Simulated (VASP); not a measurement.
# TaAs in VASP: a series of runs

Aim: see how the results for TaAs move with the level of theory and the settings. Levels: LDA+U, PBE. Tasks: single point.

Everything below comes from runs of VASP 6.6.1. Logs are shortened: lines on timing, memory, paths and dates and some standing lists are left out, and cuts for length are marked.

## Step 1: The cell of the first run

Symmetry: I4_1md, No. 109, tetragonal system. Conventional cell: a = 3.444 Å, b = 3.444 Å, c = 11.736 Å, α = 90.00°, β = 90.00°, γ = 90.00°. Within 3.5 Å of Ta (site symmetry 2mm) lie 6 As at 2.61 to 2.62 Å and 8 Ta at 3.40 to 3.44 Å. As (site symmetry 2mm) has 6 Ta at 2.61 to 2.62 Å and 8 As at 3.40 to 3.44 Å within 3.5 Å.

## Step 2: Single point, LDA+U

File INCAR:

```
ALGO = Normal
EDIFF = 1E-6
ENCUT = 520
ISIF = 2
ISMEAR = -1
LASPH = True
LCHARG = True
LDAU = True
LDAUJ = 0 0
LDAUL = 2 -1
LDAUPRINT = 1
LDAUTYPE = 2
LDAUU = 5 0
LELF = True
LMAXMIX = 4
LREAL = False
LVHAR = True
LWAVE = False
NBANDS = 24
NELM = 150
PREC = Accurate
SIGMA = 0.05
```

File KPOINTS:

```
k-points
0
Gamma
  11 11 11
```

File POSCAR:

```
TaAs
1.0
   -1.7218133622      1.7218133622      5.8679415361
    1.7218133622     -1.7218133622      5.8679415361
    1.7218133622      1.7218133622     -5.8679415361
Ta As
2 2
Direct
    0.4999673000      0.4999673000      0.0000000000
    0.2499673000      0.7499673000      0.5000000000
    0.0826321200      0.0826321200      0.0000000000
    0.8326321200      0.3326321200      0.5000000000
```

Potentials or basis: VASP PAW LDA potentials, release 64 (Ta_pv, As).

The run is started by

```console
cat potpaw_LDA.64/Ta_pv/POTCAR potpaw_LDA.64/As/POTCAR > POTCAR
mpirun -np 1 vasp_std > vasp.out
```

OUTCAR:

```text
EDIFF = 1E-6
   ENCUT = 520
   ISIF = 2
   ISMEAR = -1
   LASPH = True
   LREAL = False
   NELM = 150
   PREC = Accurate

 ion  position               nearest neighbor table
   1  0.500  0.500  0.000-   4 2.61   4 2.61   3 2.62   3 2.62   3 2.62   3 2.62   2 3.40   2 3.40
                             2 3.40   2 3.40
   2  0.250  0.750  0.500-   3 2.61   3 2.61   4 2.62   4 2.62   4 2.62   4 2.62   1 3.40   1 3.40
                             1 3.40   1 3.40
   3  0.083  0.083  0.000-   2 2.61   2 2.61   1 2.62   1 2.62   1 2.62   1 2.62
   4  0.833  0.333  0.500-   1 2.61   1 2.61   2 2.62   2 2.62   2 2.62   2 2.62

  LATTYP: Found a body centered tetragonal cell.
 ALAT       =     3.4436267244
 C/A-ratio  =     3.4080009279

  Lattice vectors:

 A1 = (  -1.7218133622,   1.7218133622,   5.8679415361)
 A2 = (   1.7218133622,  -1.7218133622,   5.8679415361)
 A3 = (   1.7218133622,   1.7218133622,  -5.8679415361)

Analysis of symmetry for initial positions (statically):
=====================================================================
 Subroutine PRICEL returns:
 Original cell was already a primitive cell.

 Routine SETGRP: Setting up the symmetry group for a
 body centered tetragonal supercell.

 Subroutine GETGRP returns: Found  8 space group operations
 (whereof  4 operations were pure point group operations)
 out of a pool of 16 trial point group operations.

The static configuration has the point symmetry C_2v.
 The point group associated with its full space group is C_4v.

Analysis of symmetry for dynamics (positions and initial velocities):
=====================================================================
 Subroutine PRICEL returns:
 Original cell was already a primitive cell.

 Routine SETGRP: Setting up the symmetry group for a
 body centered tetragonal supercell.

 Subroutine GETGRP returns: Found  8 space group operations
 (whereof  4 operations were pure point group operations)
 out of a pool of 16 trial point group operations.

The dynamic configuration has the point symmetry C_2v.
 The point group associated with its full space group is C_4v.

 Subroutine INISYM returns: Found  8 space group operations
[... 186 lines left out ...]

spin component  2

  0.2334  0.0000  0.0000  0.0000  0.0000
  0.0000  0.2285  0.0000  0.0000  0.0000
  0.0000  0.0000  0.2361  0.0000 -0.0019
  0.0000  0.0000  0.0000  0.2241  0.0000
  0.0000  0.0000 -0.0019  0.0000  0.2070

 occupancies and eigenvectors

  o =  0.2068  v =  0.0000  0.0000 -0.0658  0.0000 -0.9978  0.0000  0.0000  0.0000  0.0000  0.0000      0.0000  0.0000  0.0000  0.0000  0.0000  0.0000  0.0000  0.0000  0.0000  0.0000
  o =  0.2068  v =  0.0000  0.0000  0.0000  0.0000  0.0000  0.0000  0.0000 -0.0658  0.0000 -0.9978      0.0000  0.0000  0.0000  0.0000  0.0000  0.0000  0.0000  0.0000  0.0000  0.0000
  o =  0.2241  v =  0.0000  0.0000  0.0000  1.0000  0.0000  0.0000  0.0000  0.0000  0.0000  0.0000      0.0000  0.0000  0.0000  0.0000  0.0000  0.0000  0.0000  0.0000  0.0000  0.0000
  o =  0.2241  v =  0.0000  0.0000  0.0000  0.0000  0.0000  0.0000  0.0000  0.0000  1.0000  0.0000      0.0000  0.0000  0.0000  0.0000  0.0000  0.0000  0.0000  0.0000  0.0000  0.0000
  o =  0.2285  v =  0.0000  0.0000  0.0000  0.0000  0.0000  0.0000  1.0000  0.0000  0.0000  0.0000      0.0000  0.0000  0.0000  0.0000  0.0000  0.0000  0.0000  0.0000  0.0000  0.0000
  o =  0.2285  v =  0.0000  1.0000  0.0000  0.0000  0.0000  0.0000  0.0000  0.0000  0.0000  0.0000      0.0000  0.0000  0.0000  0.0000  0.0000  0.0000  0.0000  0.0000  0.0000  0.0000
  o =  0.2334  v =  0.0000  0.0000  0.0000  0.0000  0.0000  1.0000  0.0000  0.0000  0.0000  0.0000      0.0000  0.0000  0.0000  0.0000  0.0000  0.0000  0.0000  0.0000  0.0000  0.0000
  o =  0.2334  v =  1.0000  0.0000  0.0000  0.0000  0.0000  0.0000  0.0000  0.0000  0.0000  0.0000      0.0000  0.0000  0.0000  0.0000  0.0000  0.0000  0.0000  0.0000  0.0000  0.0000
  o =  0.2362  v =  0.0000  0.0000 -0.9978  0.0000  0.0658  0.0000  0.0000  0.0000  0.0000  0.0000      0.0000  0.0000  0.0000  0.0000  0.0000  0.0000  0.0000  0.0000  0.0000  0.0000
  o =  0.2362  v =  0.0000  0.0000  0.0000  0.0000  0.0000  0.0000  0.0000 -0.9978  0.0000  0.0658      0.0000  0.0000  0.0000  0.0000  0.0000  0.0000  0.0000  0.0000  0.0000  0.0000

 number of electron      32.0000002 magnetization

 Free energy of the ion-electron system (eV)
  ---------------------------------------------------
  ext. energy  EPLUGINS =         0.00000000
  ---------------------------------------------------
  free energy    TOTEN  =       -29.88448052 eV

  energy without entropy =      -29.88039025  energy(sigma->0) =      -29.88243538

 E-fermi :   7.4966     XC(G=0): -12.0797

 val. band max:        7.4959187031   @ k =  -0.2727   0.2727   0.2727
 cond. band min:       7.5647758582   @ k =  -0.0909  -0.4545   0.0909
 fundamental gap:      0.0688571551
 Fermi energy:         7.4966000673

 k-point     1 :       0.0000    0.0000    0.0000
  band No.  band energies     occupation
      1     -28.5361      2.00000
      2     -28.5126      2.00000
      3     -28.5126      2.00000
      4     -28.3661      2.00000
      5     -28.3661      2.00000
      6     -28.3076      2.00000
[... 637 lines left out ...]
     23      11.4895      0.00000
     24      12.7497      0.00000

 [... further k-points ...]

------------------------ aborting loop because EDIFF is reached ----------------------------------------

  FORCE on cell =-STRESS in cart. coord.  units (eV):
  Direction    XX          YY          ZZ          XY          YZ          ZX
  --------------------------------------------------------------------------------------
  -------------------------------------------------------------------------------------
  Total        0.7255925      0.7255925      0.3551311      0.0000000      0.0000000      0.0000000
  in kB       16.7064983     16.7064983      8.1767613      0.0000000      0.0000000      0.0000000
  external PRESSURE =      13.8632526 kB  Pullay stress =       0.0000000 kB

 VOLUME and BASIS-vectors are now :
 -----------------------------------------------------------------------------
  energy-cutoff  :      520.00
  volume of cell :       69.59
      direct lattice vectors                 reciprocal lattice vectors
    -1.721813362  1.721813362  5.867941536     0.000000000  0.290391520  0.085208756
     1.721813362 -1.721813362  5.867941536     0.290391520  0.000000000  0.085208756
     1.721813362  1.721813362 -5.867941536     0.290391520  0.290391520  0.000000000

 POSITION                                       TOTAL-FORCE (eV/Angst)
 -----------------------------------------------------------------------------------
      0.00000      0.00000      5.86756         0.000000      0.000000      0.021565
      1.72181      0.00000      2.93359        -0.000000     -0.000000      0.021565
      0.00000      0.00000      0.96976        -0.000000     -0.000000     -0.021565
      0.00000      1.72181      3.90373         0.000000      0.000000     -0.021565
 -----------------------------------------------------------------------------------
    total drift:                                0.000000      0.000000      0.000168

  FREE ENERGIE OF THE ION-ELECTRON SYSTEM (eV)
  ---------------------------------------------------
  free  energy   TOTEN  =       -29.8844805218 eV

  energy  without entropy=      -29.8803902476  energy(sigma->0) =      -29.88243538
```

OSZICAR:

```text
N       E                     dE             d eps       ncg     rms          rms(c)
DAV:   1     0.240099641858E+03    0.24010E+03   -0.16395E+04  6048   0.128E+03
DAV:   2    -0.230268505035E+02   -0.26313E+03   -0.25205E+03  7024   0.345E+02
DAV:   3    -0.327150360226E+02   -0.96882E+01   -0.94364E+01  7960   0.599E+01
DAV:   4    -0.328452564890E+02   -0.13022E+00   -0.13007E+00  6944   0.699E+00
DAV:   5    -0.328468752382E+02   -0.16187E-02   -0.16181E-02  7984   0.692E-01    0.211E+01
DAV:   6    -0.301204275071E+02    0.27264E+01   -0.60697E+00  7288   0.155E+01    0.835E+00
DAV:   7    -0.299145802450E+02    0.20585E+00   -0.85232E-01  8056   0.566E+00    0.197E+00
DAV:   8    -0.298858419014E+02    0.28738E-01   -0.80139E-02  6792   0.140E+00    0.413E-01
DAV:   9    -0.298845323470E+02    0.13096E-02   -0.93131E-03  7624   0.575E-01    0.177E-01
DAV:  10    -0.298844743531E+02    0.57994E-04   -0.97132E-04  7240   0.251E-01    0.550E-02
DAV:  11    -0.298844834698E+02   -0.91167E-05   -0.49476E-05  7840   0.463E-02    0.260E-02
DAV:  12    -0.298844806133E+02    0.28565E-05   -0.21450E-05  7384   0.316E-02    0.295E-03
DAV:  13    -0.298844805218E+02    0.91554E-07   -0.80465E-07  4480   0.583E-03
   1 F= -.29884481E+02 E0= -.29882435E+02  d E =-.409027E-02
```

stdout:

```text
POSCAR found type information on POSCAR TaAs
 POSCAR found :  2 types and       4 ions
 scaLAPACK will be used
 LDA part: xc-table for (Slater(with rela. corr.)+CA(PZ))
 , standard interpolation
 POSCAR, INCAR and KPOINTS ok, starting setup
 FFT: planning ... GRIDC
 FFT: planning ... GRID_SOFT
 FFT: planning ... GRID
 WAVECAR not read
 entering main loop
```

It took 14 min on 1 thread of Intel Xeon 8259CL, shared host; peak memory 0.36 GiB.

What came out:

- Free energy: -29.8845 eV
- Pressure: 1.4 GPa
- Largest force: 0.022 eV/Å
- Band gap on the k mesh: zero (filled and empty bands touch)

Forces on the atoms (eV/Å):
```
Ta   0.000  0.000  0.022
Ta   0.000  0.000  0.022
As   0.000  0.000 -0.022
As   0.000  0.000 -0.022
```

Stress tensor (GPa, compression positive):
```
1.67 0.00 0.00
0.00 1.67 0.00
0.00 0.00 0.82
```

Eigenvalues of the final occupation matrices:
```
    site  spin  trace               eigenvalues
site 1 d     1   1.13  0.21 0.22 0.23 0.23 0.24
site 1 d     2   1.13  0.21 0.22 0.23 0.23 0.24
site 2 d     1   1.13  0.21 0.22 0.23 0.23 0.24
site 2 d     2   1.13  0.21 0.22 0.23 0.23 0.24
```

Caveat: spin-orbit coupling is left out, which moves the levels of the heavy elements; U without spin polarisation on a metal has little footing; the U is typed as a test and isn't derived for this compound.

## Step 3: Single point, PBE

File INCAR:

```
SYSTEM = TaAs
ALGO = Normal
EDIFF = 1E-7
ENCUT = 520
GGA = PE
ISIF = 2
ISMEAR = -1
LASPH = .TRUE.
LCHARG = .FALSE.
LREAL = .FALSE.
LWAVE = .FALSE.
NBANDS = 24
NELM = 60
PREC = Accurate
SIGMA = 0.05
```

File KPOINTS:

```
k-points
0
G
  9 9 9
  0 0 0
```

File POSCAR:

```
TaAs
1.0
   -1.7218133622      1.7218133622      5.8679415361
    1.7218133622     -1.7218133622      5.8679415361
    1.7218133622      1.7218133622     -5.8679415361
Ta As
2 2
Direct
    0.5000468418      0.5000468418      0.0000000000
    0.2500468418      0.7500468418      0.5000000000
    0.0825525782      0.0825525782      0.0000000000
    0.8325525782      0.3325525782      0.5000000000
```

Potentials or basis: VASP PAW PBE potentials, release 64 (Ta_pv, As).

The run is started by

```console
cat potpaw_PBE.64/Ta_pv/POTCAR potpaw_PBE.64/As/POTCAR > POTCAR
mpirun -np 1 vasp_std > vasp.out
```

Wall time 5.1 min (1 thread of Intel Xeon 6975P-C (Granite Rapids), shared host); peak memory 0.37 GiB.

It converged, with:

| Quantity | Value |
| --- | --- |
| Free energy | -35.1021 eV |
| Pressure | 2.6 GPa |
| Band gap on the k mesh | 0.01 eV (least direct gap 0.04 eV) |

Stress tensor (GPa, compression positive):
```
2.99 0.00 0.00
0.00 2.99 0.00
0.00 0.00 1.89
```

Levels at points of the mesh, in eV from the valence-band top:
```tsv
k point	band 14	band 15	band 16	band 17	band 18	band 19
(0.00, 0.00, 0.00)	-1.96	-1.64	-1.64	0.91	1.57	2.32
```

Caveat: the smearing spreads over this small gap; spin-orbit coupling is left out, which moves the levels of the heavy elements. A k mesh can miss the band edges.

## Step 4: Single point, PBE

File INCAR:

```
PREC     = Accurate       # precision mode
ENCUT    = 520            # plane-wave cutoff, eV
EDIFF    = 1E-7           # SCF threshold, eV
ISMEAR   = -1             # smearing method
SIGMA    = 0.05           # smearing width, eV
LREAL    = False          # projectors in reciprocal space
LASPH    = True           # aspherical terms in the spheres
NELM     = 60             # most SCF steps
ALGO     = Normal         # electronic algorithm
ISIF     = 2              # what is computed and relaxed
LWAVE    = False          # write WAVECAR
LCHARG   = False          # write CHGCAR
GGA      = PE             # functional
NBANDS   = 24             # bands
```

File KPOINTS:

```
Automatic mesh
0
Gamma
  9 9 9
```

File POSCAR:

```
TaAs
1.0
   -1.7390314958      1.7390314958      5.8679415361
    1.7390314958     -1.7390314958      5.8679415361
    1.7045952286      1.7045952286     -5.8679415361
Ta As
2 2
Direct
    0.5000356759      0.5000356759      0.0000000000
    0.2500356759      0.7500356759      0.5000000000
    0.0825637441      0.0825637441      0.0000000000
    0.8325637441      0.3325637441      0.5000000000
```

The run is started by

```console
cat potpaw_PBE.64/Ta_pv/POTCAR potpaw_PBE.64/As/POTCAR > POTCAR
mpirun -np 1 vasp_std > vasp.out
```

Run time: 11 min. Hardware: 1 thread of Intel Xeon 6975P-C (Granite Rapids), shared host; peak memory 0.44 GiB.

It converged, with:

| Quantity | Value |
| --- | --- |
| Free energy | -35.0857 eV |
| Pressure | 2.7 GPa |
| Largest force | 0.006 eV/Å |
| Band gap on the k mesh | 0.01 eV (least direct gap 0.06 eV) |

Forces on the atoms (eV/Å):
```
Ta   0.000  0.000 -0.006
Ta   0.000  0.000 -0.006
As   0.000  0.000  0.006
As   0.000  0.000  0.006
```

Stress tensor (GPa, compression positive):
```
3.14 3.73 0.00
3.73 3.14 0.00
0.00 0.00 1.94
```

Levels at points of the mesh, in eV from the valence-band top:
```
           k point  band 14  band 15  band 16  band 17  band 18  band 19
(0.00, 0.00, 0.00)    -1.96    -1.73    -1.53     0.90     1.56     2.33
```

Caveat: the smearing spreads over this small gap; spin-orbit coupling is left out, which moves the levels of the heavy elements. A k mesh can miss the band edges.

## Step 5: Summary

| level | potentials or basis | U | cell | k mesh | gap on the mesh (eV) | pressure (GPa) | largest force (eV/Å) |
| --- | --- | --- | --- | --- | --- | --- | --- |
| LDA+U | VASP PAW LDA potentials, release 64 (Ta_pv, As) | Ta d U = 5.0 eV | a = 6.353 Å, angles 148.6, 148.6, 45.1°, 4 atoms, atomic positions A | 11 × 11 × 11 | none | 1.4 | 0.02 |
| PBE | VASP PAW PBE potentials, release 64 (Ta_pv, As) | - | a = 6.353 Å, angles 148.6, 148.6, 45.1°, 4 atoms, atomic positions B | 9 × 9 × 9 | 0.01 | 2.6 | - |
| PBE | VASP PAW PBE potentials, release 64 (Ta_pv, As) | - | a = 6.362, b = 6.362, c = 6.344 Å, angles 148.5, 148.5, 45.5°, 4 atoms, atomic positions B | 9 × 9 × 9 | 0.01 | 2.7 | 0.01 |

Alike in all rows: task single point; no spin polarisation; cutoff (eV) 520; smearing fermi-dirac 0.05 eV.

Caveats: spin-orbit coupling is left out, which moves the levels of the heavy elements; the smearing spreads over this small gap (at least some runs); U without spin polarisation on a metal has little footing (at least some runs); the U is typed as a test and isn't derived for this compound (at least some runs).

Total energies depend on the potentials used, so only differences within one code and one set of settings carry meaning.

The gap in the log of VASP goes by the Fermi energy; the results here count the filled bands.